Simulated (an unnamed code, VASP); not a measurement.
# Al2GaP3 in VASP and in the unnamed code

INCAR

```
SYSTEM = Al2GaP3
ALGO = Normal
EDIFF = 1E-7
EDIFFG = -0.04
ENCUT = 600
GGA = PE
IBRION = 2
ISIF = 3
ISMEAR = 0
LASPH = .TRUE.
LCHARG = .FALSE.
LREAL = .FALSE.
LWAVE = .FALSE.
NELM = 100
NSW = 90
PREC = Accurate
SIGMA = 0.1
```

The input KPOINTS:

```
k-points
0
G
  6 6 2
  0 0 0
```

The input POSCAR:

```
Al2GaP3
1.0
    4.2948992100      0.0000000000      0.0000000000
   -2.1474496000      3.7194918200      0.0000000000
    0.0000000000      0.0000000000      7.4830981300
Al Ga P
2 1 3
Direct
    0.3333333300      0.6666666700      0.6414740200
    0.6666666700      0.3333333300      0.3585259800
    0.0000000000      0.0000000000      0.0000000000
    0.5000000000      0.0000000000      0.5000000000
    0.0000000000      0.5000000000      0.5000000000
    0.5000000000      0.5000000000      0.5000000000
```

Input for the unnamed code:

```yaml
crystal:
  lattice:
    - [4.29489921, 0.0, 0.0]
    - [-2.1474496, 3.71949182, 0.0]
    - [0.0, 0.0, 7.48309813]
  atoms:
    - { symbol: Al, position: [0.33333333, 0.66666667, 0.64147402] }
    - { symbol: Al, position: [0.66666667, 0.33333333, 0.35852598] }
    - { symbol: Ga, position: [0.0, 0.0, 0.0] }
    - { symbol: P, position: [0.5, 0.0, 0.5] }
    - { symbol: P, position: [0.0, 0.5, 0.5] }
    - { symbol: P, position: [0.5, 0.5, 0.5] }
basis:
  ecutwfc: 420
kpoints:
  mp_grid: { grid: [6, 6, 2] }
hamiltonian:
  xc: pbe
scf:
  occupations: { method: gaussian, width: 0.1 }
  lower_state_search: "off"
output:
  forces: true
  stress: true
  eigenvalues: true
relax:
  adjacent_minimum: "off"
  f_tol: 0.04
  max_steps: 70
  cell: { stress_tol: 0.4 }
```

Alike in both runs: task relaxation of cell and atoms; functional PBE; k mesh 6 × 6 × 2; occupations gaussian, width 0.1 eV; no spin polarisation.

|  | VASP | unnamed code |
| --- | --- | --- |
| version | VASP 6.6.1 | unnamed code |
| potentials or method | VASP PAW PBE potentials, release 64 (Al, Ga_d, P), cutoff 600 eV | scalar-relativistic, plane waves, PAW |
| valence electrons in the cell | 34 | 34 |

```csv
,VASP,unnamed code,unnamed code less VASP
"gap on the k mesh at the Fermi level, each at its own relaxed structure (eV)",none,none,-
relaxed volume (Å³/atom),16.63,18.77,+2.137
relaxed cell length with the largest relative difference (Å),5.111,6.047,+0.9355
```

A gap of «none» marks a metal or a gap that the smearing closes. One of these differences is far larger than is usual between the two programs; its cause wasn't traced.

The k mesh is coarse, so the values compare programs but aren't converged. Noted on VASP's run: the volume moved by over 15 %.

Time and hardware:

|  | VASP | unnamed code |
| --- | --- | --- |
| wall time | not given | 114 s |
| run on | 1 core | 1 thread |
| processor | Intel Xeon Platinum 8259CL (Skylake/Cascade Lake) | Intel Xeon at 2.5 GHz (Skylake/Cascade Lake) |
| launch command | `mpirun -np 1 vasp_std > vasp.out` | `dft run input.yaml --threads 1 --pin off --max-ram 2560MiB --backend cpu --events-out ev --progress --plain --runs-dir out` |

Each run was timed once on a shared host, so it is rough. The unnamed code's time covers its whole relaxation, of 16 steps. The unnamed code was a development build. These times show the scale of the cost.
